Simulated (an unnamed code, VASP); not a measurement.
Two plane-wave programs on Ni

The input INCAR:

```
SYSTEM = Ni
ALGO     = Normal         ! electronic algorithm
EDIFF    = 1E-8           ! SCF threshold, eV
ENCUT    = 520            ! plane-wave cutoff, eV
GGA_COMPAT= .False.      
ISIF     = 2              ! what is computed and relaxed
ISMEAR   = -1             ! smearing method
ISPIN    = 2              ! spin polarisation
LASPH    = .True.         ! aspherical terms in the spheres
LCHARG   = .False.        ! write CHGCAR
LEFG     = .True.       
LMAXMIX  = 4              ! l up to which the mixer works
LORBIT   = 11             ! projections on sites
LREAL    = .False.        ! projectors in reciprocal space
LWAVE    = .False.        ! write WAVECAR
MAGMOM   = 1.5            ! initial moments
NBANDS   = 15             ! bands
NELM     = 200            ! most SCF steps
PREC     = Accurate       ! precision mode
SIGMA    = 0.05           ! smearing width, eV
```

File KPOINTS:

```
k-points
0
Gamma
  20 20 20
  0 0 0
```

Contents of POSCAR:

```
Ni
1.0
    0.0000000000      1.8033090000      1.7679500000
    1.8033090000      0.0000000000      1.7679500000
    1.8033090000      1.8033090000      0.0000000000
Ni
1
Direct
    0.0000000000      0.0000000000      0.0000000000
```

Input for the unnamed code:

```yaml
crystal:
  lattice:
    - [0.0, 1.803309, 1.76795]
    - [1.803309, 0.0, 1.76795]
    - [1.803309, 1.803309, 0.0]
  atoms:
    - { symbol: Ni, position: [0.0, 0.0, 0.0], spin: 1.5 }
magnetization:
  spin_polarized: true
kpoints:
  mp_grid: { grid: [20, 20, 20] }
scf:
  occupations: { method: fermi_dirac, width: 0.05 }
hamiltonian:
  xc: lda
  pseudopotentials: { kind: paw }
output:
  forces: true
  stress: true
  eigenvalues: true
  efg: { contact_densities: true }
```

Change from the starting cell: equal xx and yy strain of +2 %, PAW files.

Alike in both runs: task electric field gradients; functional LDA; k mesh 20 × 20 × 20; occupations fermi-dirac, width 0.05 eV; collinear spin.

|  | VASP | unnamed code |
| --- | --- | --- |
| version | VASP 6.6.1 | unnamed code |
| potentials or method | VASP PAW LDA potentials, release 64 (Ni) | PAW with the unnamed code's default frozen-core files, scalar-relativistic |
| plane-wave cutoff (eV) | 520 | 420 |
| valence electrons in the cell | 10 | 18 |

|  | VASP | unnamed code | unnamed code less VASP |
| --- | --- | --- | --- |
| pressure (GPa) | -24.6 | -24.9 | -0.28 |
| traceless stress, the component that is largest in VASP (GPa) | 1.22 | 1.24 | +0.021 |
| net moment per atom (μB) | 0.62 | 0.63 | +0.016 |
| size of the moment on the site where the two differ most (μB) | 0.63 | 0.66 | +0.038 |
| size of Vzz on the site where it differs most (V/Å²) | 1.3 | 0.9 | -0.47 |

LDA's correlation is that of Perdew and Zunger in VASP and of Perdew and Wang (1992) in the unnamed code. Site moments also hang on the region over which each program counts them. VASP's potentials hold 10 valence electrons a cell and the unnamed code's 18, so a difference there can come from the potentials and not from the codes.

How long it took:

|  | unnamed code | VASP |
| --- | --- | --- |
| wall time | 15 s | not given |
| run on | 1 thread | 1 core |
| processor | Intel Xeon Platinum 8488C (Sapphire Rapids) | virtual AMD Turin |
| launch command | `dft run input.yaml --threads 1 --pin off --max-ram 3072MiB --backend cpu --events-out ev --progress --plain --runs-dir out` | `mpirun -np 1 vasp_std > vasp.out` |

Each time is that of a single run on a host shared with other jobs, which can slow it. A time includes anything else that the run computed. The unnamed code was a development build. These times show the scale of the cost.
